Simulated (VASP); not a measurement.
Set up this calculation in VASP 6.6.1, as the native input.

* Task: G0W0 quasiparticle levels
* Functional: LDA
* Potentials or basis: VASP PAW LDA potentials, release 64 (Sn_d_GW, Se_GW)
* Cutoff: 500 eV
* k mesh: 2 × 2 × 2
* Occupations: gaussian, width 0.01 eV
* Spin: no spin polarisation
* Dipole correction: no
* GW scheme: G0W0
* GW iterations: 1
* Cutoff of the response function: 60
* Frequency points: 48
* Empty bands: 106
* Further INCAR settings: ALGO = EVGW0; EDIFF = 1e-08; NBANDS = 119

Crystal: SnSe2.

```
CELL_PARAMETERS angstrom
1.91229 1.10406 6.33509
-1.91229 1.10406 6.33509
0.00000 -2.20812 6.33509
ATOMIC_POSITIONS crystal
Sn 0.00000 0.00000 0.00000
Se 0.25056 0.25056 0.25056
Se 0.74944 0.74944 0.74944
```

The input as run:

POSCAR

```
SnSe2
1.0
    1.9122916090      1.1040620752      6.3350940106
   -1.9122916090      1.1040620752      6.3350940106
    0.0000000000     -2.2081241505      6.3350940106
Sn Se
1 2
Direct
    0.0000000000      0.0000000000      0.0000000000
    0.2505568934      0.2505568934      0.2505568934
    0.7494431066      0.7494431066      0.7494431066
```

INCAR.step1

```
PREC = Accurate ; ENCUT = 500
EDIFF = 1E-8 ; ISMEAR = 0
SIGMA = 0.01 ; LREAL = F
LASPH = T ; NELM = 60
ALGO = Normal ; LWAVE = T
LCHARG = F ; GGA = CA
```

INCAR.step2

```
PREC = Accurate ; ENCUT = 500
EDIFF = 1E-8 ; ISMEAR = 0
SIGMA = 0.01 ; LREAL = F
LASPH = T ; NELM = 1
ALGO = Exact ; LWAVE = T
LCHARG = F ; GGA = CA
NBANDS = 119 ; LOPTICS = T
ISTART = 1
```

INCAR.step3

```
PREC = Accurate ; ENCUT = 500
EDIFF = 1E-8 ; ISMEAR = 0
SIGMA = 0.01 ; LREAL = F
LASPH = T ; ALGO = EVGW0
LWAVE = F ; LCHARG = F
GGA = CA ; NELMGW = 1
NBANDS = 119 ; ENCUTGW = 60.0
NOMEGA = 48 ; PRECFOCK = Fast
ISTART = 1 ; NBANDSGW = 21
```

KPOINTS

```
Automatic mesh
0
Gamma
  2 2 2
```

Potentials or basis: VASP PAW LDA potentials, release 64 (Sn_d_GW, Se_GW).

Launch:

```bash
$ cat potpaw_LDA.64/Sn_d_GW/POTCAR potpaw_LDA.64/Se_GW/POTCAR > POTCAR
$ cp INCAR.step1 INCAR
$ mpirun -np 1 vasp_std > vasp.out
$ cp INCAR.step2 INCAR
$ mpirun -np 1 vasp_std > vasp.out
$ cp INCAR.step3 INCAR
$ mpirun -np 1 vasp_std > vasp.out
```

Results of the run:

| Quantity | Value |
| --- | --- |
| Band gap on the k mesh, mean-field level | 0.19 eV, indirect (least direct gap 0.31 eV) |
| Quasiparticle gap | 0.70 eV |
| Least direct quasiparticle gap | 0.74 eV |

Caveat: the k points lie up to 0.96 Å⁻¹ apart; bands, screening cutoff and mesh are small and nothing is extrapolated, so the quasiparticle values aren't converged; spin-orbit coupling is left out, which moves the levels of the heavy elements.

It took 6.3 min on 1 thread of Intel Xeon 8259CL (shared host), peak memory 0.79 GiB.
